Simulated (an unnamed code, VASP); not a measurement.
# CsSnI3 in VASP and in the unnamed code

The input INCAR:

```
SYSTEM = CsSnI3
PREC     = Accurate       ! precision mode
ENCUT    = 520            ! plane-wave cutoff, eV
EDIFF    = 1E-6           ! SCF threshold, eV
ISMEAR   = 0              ! smearing method
SIGMA    = 0.03           ! smearing width, eV
LREAL    = .FALSE.        ! projectors in reciprocal space
LASPH    = .TRUE.         ! aspherical terms in the spheres
NELM     = 80             ! most SCF steps
ALGO     = Normal         ! electronic algorithm
ISIF     = 2              ! what is computed and relaxed
LWAVE    = .FALSE.        ! write WAVECAR
LCHARG   = .FALSE.        ! write CHGCAR
GGA      = PE             ! functional
NBANDS   = 30             ! bands
```

File KPOINTS:

```
Automatic mesh
0
G
  6 6 6
  0 0 0
```

Contents of POSCAR:

```
CsSnI3
1.0
    6.2987855000      0.0000000000      0.0000000000
    0.0000000000      6.2987855000      0.0000000000
    0.0000000000      0.0000000000      6.0195290000
Cs Sn I
1 1 3
Direct
    0.0000000000      0.0000000000      0.0000000000
    0.5000000000      0.5000000000      0.5000000000
    0.0000000000      0.5000000000      0.5000000000
    0.5000000000      0.0000000000      0.5000000000
    0.5000000000      0.5000000000      0.0000000000
```

Input for the unnamed code:

```yaml
crystal:
  lattice:
    - [6.2987855, 0.0, 0.0]
    - [0.0, 6.2987855, 0.0]
    - [0.0, 0.0, 6.019529]
  atoms:
    - { symbol: Cs, position: [0.0, 0.0, 0.0] }
    - { symbol: Sn, position: [0.5, 0.5, 0.5] }
    - { symbol: I, position: [0.0, 0.5, 0.5] }
    - { symbol: I, position: [0.5, 0.0, 0.5] }
    - { symbol: I, position: [0.5, 0.5, 0.0] }
basis:
  ecutwfc: 420
kpoints:
  mp_grid: { grid: [6, 6, 6] }
hamiltonian:
  xc: pbe
scf:
  occupations: { method: gaussian, width: 0.03 }
output:
  forces: true
  stress: true
  eigenvalues: true
```

Change from the starting cell: strain +0.015 along x and y, -0.030 along z, atoms carried along.

Alike in both runs: task single point; functional PBE; k mesh 6 × 6 × 6; occupations gaussian, width 0.03 eV; no spin polarisation.

|  | VASP | unnamed code |
| --- | --- | --- |
| version | VASP 6.6.1 | unnamed code |
| potentials or method | VASP PAW PBE potentials, release 64 (Cs_sv, Sn_d, I) | scalar-relativistic, plane waves, PAW |
| plane-wave cutoff (eV) | 520 | 420 |
| valence electrons in the cell | 44 | 74 |

|  | VASP | unnamed code | unnamed code less VASP |
| --- | --- | --- | --- |
| gap on the k mesh at the Fermi level (eV) | 0.17 | 0.18 | +0.006 |
| least direct gap on the mesh (eV) | 0.17 | 0.18 | +0.006 |
| pressure (GPa) | 0.7 | 0.7 | 0.00 |
| traceless stress, the component that is largest in VASP (GPa) | 1.20 | 1.20 | -0.001 |

VASP's potentials hold 44 valence electrons a cell and the unnamed code's 74, so a difference there can come from the potentials and not from the codes.

Neither program's run includes spin-orbit coupling.

Run times:

|  | VASP | unnamed code |
| --- | --- | --- |
| wall time | not given | 27 s |
| run on | 1 core | 1 thread |
| processor | virtual AMD Turin | Arm Neoverse V1 |
| launch command | `mpirun -np 1 vasp_std > vasp.out` | `dft run input.yaml --threads 1 --pin off --max-ram 2560MiB --backend cpu --events-out ev --progress --plain --runs-dir out` |

Each run was timed once on a shared host, so it is rough. A run may also have computed things that aren't shown. The unnamed code was a development build.
